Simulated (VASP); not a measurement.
# Ag in VASP: single point with PBE

Aim: the single point of Ag with PBE.

Everything below comes from runs of VASP 6.6.1. Logs are shortened: lines on timing, memory, paths and dates and some standing lists are left out, and cuts for length are marked.

### Step 1. The cell of the first run

The cell holds a slab with vacuum, 4 atoms: a = 3.003 Å, b = 3.003 Å, c = 28.334 Å, α = 90.00°, β = 90.00°, γ = 120.00°.

### Step 2. Single point, PBE

INCAR reads:

```
PREC     = Accurate       # precision mode
ENCUT    = 400            # plane-wave cutoff, eV
EDIFF    = 1E-6           # SCF threshold, eV
ISMEAR   = 1              # smearing method
SIGMA    = 0.1            # smearing width, eV
LREAL    = F              # projectors in reciprocal space
LASPH    = T              # aspherical terms in the spheres
NELM     = 120            # most SCF steps
ALGO     = Normal         # electronic algorithm
ISIF     = 2              # what is computed and relaxed
LWAVE    = F              # write WAVECAR
LCHARG   = F              # write CHGCAR
LDIPOL   = T            
IDIPOL   = 3            
DIPOL    = 0.5 0.5 0.659
GGA      = PE             # functional
NBANDS   = 30             # bands
GGA_COMPAT= F            
NELMDL   = -8
```

KPOINTS reads:

```
Automatic mesh
0
Gamma
  21 21 1
```

POSCAR reads:

```
Ag
1.0
    3.0028735933      0.0000000291      0.0000000000
   -1.5014368219      2.6005648016      0.0000000000
    0.0000000000      0.0000000000     28.3338459875
Ag
4
Direct
    0.3333333333      0.6666666667      0.5358584934
    1.0000000000      0.0000000000      0.6173438646
    0.6666666667      0.3333333333      0.7007146244
    0.3333333333      0.6666666667      0.7831538923
```

Potentials or basis: VASP PAW PBE potentials, release 64 (Ag).

Launch:

```
$ cat potpaw_PBE.64/Ag/POTCAR > POTCAR
$ mpirun -np 1 vasp_std > vasp.out
```

OUTCAR:

```text
PREC = Accurate
   ENCUT = 400
   EDIFF = 1E-6
   ISMEAR = 1
   LREAL = F
   LASPH = T
   NELM = 120
   ISIF = 2
   GGA = PE
   NELMDL = -8

 ion  position               nearest neighbor table
   1  0.333  0.667  0.536-   2 2.89   2 2.89   2 2.89
   2  0.000  0.000  0.617-   1 2.89   1 2.89   1 2.89   3 2.93   3 2.93   3 2.93
   3  0.667  0.333  0.701-   4 2.91   4 2.91   4 2.91   2 2.93   2 2.93   2 2.93
   4  0.333  0.667  0.783-   3 2.91   3 2.91   3 2.91

  LATTYP: Found a hexagonal cell.
 ALAT       =     3.0028735933
 C/A-ratio  =     9.4355773252

  Lattice vectors:

 A1 = (   3.0028735933,   0.0000000291,   0.0000000000)
 A2 = (  -1.5014368219,   2.6005648016,   0.0000000000)
 A3 = (   0.0000000000,   0.0000000000,  28.3338459875)

Analysis of symmetry for initial positions (statically):
=====================================================================
 Subroutine PRICEL returns:
 Original cell was already a primitive cell.

 Routine SETGRP: Setting up the symmetry group for a
 hexagonal supercell.

 Subroutine GETGRP returns: Found  6 space group operations
 (whereof  6 operations were pure point group operations)
 out of a pool of 24 trial point group operations.

The static configuration has the point symmetry C_3v.

Analysis of symmetry for dynamics (positions and initial velocities):
=====================================================================
 Subroutine PRICEL returns:
 Original cell was already a primitive cell.

 Routine SETGRP: Setting up the symmetry group for a
 hexagonal supercell.

 Subroutine GETGRP returns: Found  6 space group operations
 (whereof  6 operations were pure point group operations)
 out of a pool of 24 trial point group operations.

The dynamic configuration has the point symmetry C_3v.

 Subroutine INISYM returns: Found  6 space group operations
 (whereof  6 operations are pure point group operations),
 and found     1 'primitive' translations

----------------------------------------------------------------------------------------

                                     Primitive cell

  volume of cell :     221.2637

  direct lattice vectors                    reciprocal lattice vectors
     3.002873593  0.000000029  0.000000000     0.333014349  0.192265928  0.000000000
    -1.501436822  2.600564802  0.000000000    -0.000000004  0.384531850  0.000000000
     0.000000000  0.000000000 28.333845987     0.000000000  0.000000000  0.035293479

  length of vectors
     3.002873593  3.002873593 28.333845987     0.384531850  0.384531850  0.035293479

  position of ions in fractional coordinates (direct lattice)
[... 93 lines left out ...]
   PSTRESS=    0.0 pullay stress
   NELECT =      44.0000    total number of electrons
   NUPDOWN=      -1.0000    fix difference up-down
   EMIN   =  10.00;   EMAX   =-10.00  energy-range for DOS
   EFERMI =   0.00;   METHOD = LEGACY
   ISMEAR =     1;   SIGMA  =   0.10  broadening in eV -4-tet -1-fermi 0-gaus
   EFERMI_NEDOS =   21; number of points for ismear=-14 and -15
   IALGO  =     38    algorithm
   IMIX   =      4    mixing-type and parameters
     AMIX     =   0.40;   BMIX     =  1.00
     AMIX_MAG =   1.60;   BMIX_MAG =  1.00
  volume/ion in A,a.u.               =      55.32       373.29
  Fermi-wavevector in a.u.,A,eV,Ry     =   0.955555  1.805737 12.423277  0.913085
  Thomas-Fermi vector in A             =   2.084403
   LORBIT       =      0    0 simple, 1 ext, 2 COOP (PROOUT), +10 PAW based schemes
   GGA     = PE    functional components
   LHFCALC =     F    Hartree Fock is set to
   AEXX    =    0.0000 exact exchange contribution
   IVDW    =     0    specifies the selected vdW correction
   LEPSILON=     F    determine dielectric tensor
   LRPA    =     F    only Hartree local field effects (RPA)
 non-spin polarized calculation
 Methfessel and Paxton  Order N= 1 SIGMA  =   0.10
  energy-cutoff  :      400.00
  volume of cell :      221.26
 maximum number of plane-waves:      4101
 NGX is ok and might be reduce to    20

 dipolmoment           0.000000      0.000000     -0.005558 electrons x Angstroem

 number of electron      44.0000006 magnetization

 dipolmoment           0.000000      0.000000      0.000549 electrons x Angstroem

 Free energy of the ion-electron system (eV)
  ---------------------------------------------------
  ext. energy  EPLUGINS =         0.00000000
  ---------------------------------------------------
  free energy    TOTEN  =       -10.09615375 eV

  energy without entropy =      -10.09599827  energy(sigma->0) =      -10.09610192

 E-fermi :  -0.4728     XC(G=0):  -4.5114

 val. band max:       -0.4783797266   @ k =   0.2857   0.0952   0.0000
 cond. band min:      -0.4262014389   @ k =   0.3810   0.0952   0.0000
 fundamental gap:      0.0521782877
 Fermi energy:        -0.4727890060

 k-point     1 :       0.0000    0.0000    0.0000
  band No.  band energies     occupation
      1      -7.3520      2.00000
      2      -6.4682      2.00000
      3      -6.2344      2.00000
      4      -6.0513      2.00000
      5      -5.0144      2.00000
      6      -5.0144      2.00000
[... 781 lines left out ...]
     29       5.9406      0.00000
     30       7.2101      0.00000

 [... further k-points ...]

------------------------ aborting loop because EDIFF is reached ----------------------------------------

 vacuum level on the upper side and lower side of the slab       (xc-potential included)        -0.001        -0.014

  FORCE on cell =-STRESS in cart. coord.  units (eV):
  Direction    XX          YY          ZZ          XY          YZ          ZX
  --------------------------------------------------------------------------------------
  -------------------------------------------------------------------------------------
  Total       -2.4249888     -2.4249888     -0.3285044      0.0000000      0.0000000      0.0000000
  in kB      -17.5594157    -17.5594157     -2.3787100      0.0000000      0.0000000      0.0000000
  external PRESSURE =     -12.4991805 kB  Pullay stress =       0.0000000 kB

 VOLUME and BASIS-vectors are now :
 -----------------------------------------------------------------------------
  energy-cutoff  :      400.00
  volume of cell :      221.26
      direct lattice vectors                 reciprocal lattice vectors
     3.002873593  0.000000029  0.000000000     0.333014349  0.192265928  0.000000000
    -1.501436822  2.600564802  0.000000000    -0.000000004  0.384531850  0.000000000
     0.000000000  0.000000000 28.333845987     0.000000000  0.000000000  0.035293479

 POSITION                                       TOTAL-FORCE (eV/Angst)
 -----------------------------------------------------------------------------------
     -0.00000      1.73371     15.18293         0.000000     -0.000000     -0.052316
      0.00000      0.00000     17.49173         0.000000      0.000000      0.138224
      1.50144      0.86685     19.85394         0.000000     -0.000000     -0.064101
     -0.00000      1.73371     22.18976        -0.000000      0.000000     -0.021807
 -----------------------------------------------------------------------------------
    total drift:                                0.000000      0.000000      0.000533

  FREE ENERGIE OF THE ION-ELECTRON SYSTEM (eV)
  ---------------------------------------------------
  free  energy   TOTEN  =       -10.0961537525 eV

  energy  without entropy=      -10.0959982651  energy(sigma->0) =      -10.09610192

 vacuum level on the upper side and lower side of the slab         3.901         3.890
```

stdout:

```text
POSCAR found type information on POSCAR Ag
 POSCAR found :  1 types and       4 ions
 scaLAPACK will be used
 LDA part: xc-table for (Slater+PW92), standard interpolation
 POSCAR, INCAR and KPOINTS ok, starting setup
 FFT: planning ... GRIDC
 FFT: planning ... GRID_SOFT
 FFT: planning ... GRID
 WAVECAR not read
 entering main loop
```

It took 6.1 min on 1 thread of Intel Xeon 8481C, shared host; peak memory 0.35 GiB.

Results:

```
Free energy            : -10.0962 eV
Largest force          : 0.138 eV/Å
Band gap on the k mesh : zero (bands 22 and 23 overlap by 6.05 eV)
```

Forces in eV/Å, atoms in the order of the input:
```
Ag   0.000  0.000 -0.052
Ag   0.000  0.000  0.138
Ag   0.000  0.000 -0.064
Ag   0.000  0.000 -0.022
```

The gap in the log of VASP goes by the Fermi energy; the results here count the filled bands.